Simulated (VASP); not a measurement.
Runs of VASP 6.6.1 on Ga2AsP. The structure is that of space group P-4m2 (No. 115), or close to it. The cells are those of the table. 

```csv
level,cell,k mesh,gap on the mesh (eV),pressure (GPa),largest force (eV/Å)
r2SCAN,"a = 3.931, b = 3.931, c = 5.553 Å, 4 atoms",6 × 6 × 4,1.55,0.0,0.02
PBE,"a = 3.897, b = 3.897, c = 5.502 Å, 4 atoms",6 × 6 × 4,1.22,5.0,0.04
PBE,"a = 3.938, b = 3.938, c = 5.560 Å, 4 atoms",6 × 6 × 4,1.04,2.3,0.03
r2SCAN,"a = 3.970, b = 3.970, c = 5.608 Å, 4 atoms",6 × 6 × 4,1.33,-2.2,0.01
PBE,"a = 4.056, b = 4.056, c = 5.727 Å, 4 atoms",6 × 6 × 4,0.38,-3.4,0.01
PBE,"a = 3.931, b = 3.931, c = 5.553 Å, 4 atoms",6 × 6 × 6,1.08,(a),0.07
PBE,"a = 4.018, b = 4.018, c = 5.673 Å, 4 atoms",6 × 6 × 4,0.59,-1.8,-
r2SCAN,"a = 4.008, b = 4.008, c = 5.662 Å, 4 atoms",6 × 6 × 4,1.10,(b),0.02
```

Alike in all rows: task single point; potentials or basis VASP PAW PBE potentials, release 64 (P, Ga_d, As); no spin polarisation; cutoff (eV) 520; smearing gaussian 0.01 eV.

Q: Estimate the missing entries.

A: (a) 2.7; (b) -4.1.

Caveats: the PAW data sets were made with another functional, which shifts forces and pressure a little (at least some runs); the cell stands under tension (at least some runs); the cell stands under pressure (at least some runs).

A k mesh can miss the band edges, and the runs leave out spin-orbit coupling on As, Ga.

Wall-clock times with 4 atoms in the input: PBE single point (5 runs), 63 s to 1.7 min each; r2SCAN single point (3 runs), 3.5 to 3.6 min each. They ran on one MPI rank of Intel Xeon 6975P-C (Granite Rapids). Launch command: `mpirun -np 1 vasp_std > vasp.out`. Each time covers all that its run computed. The hosts were shared, so the times are rough.
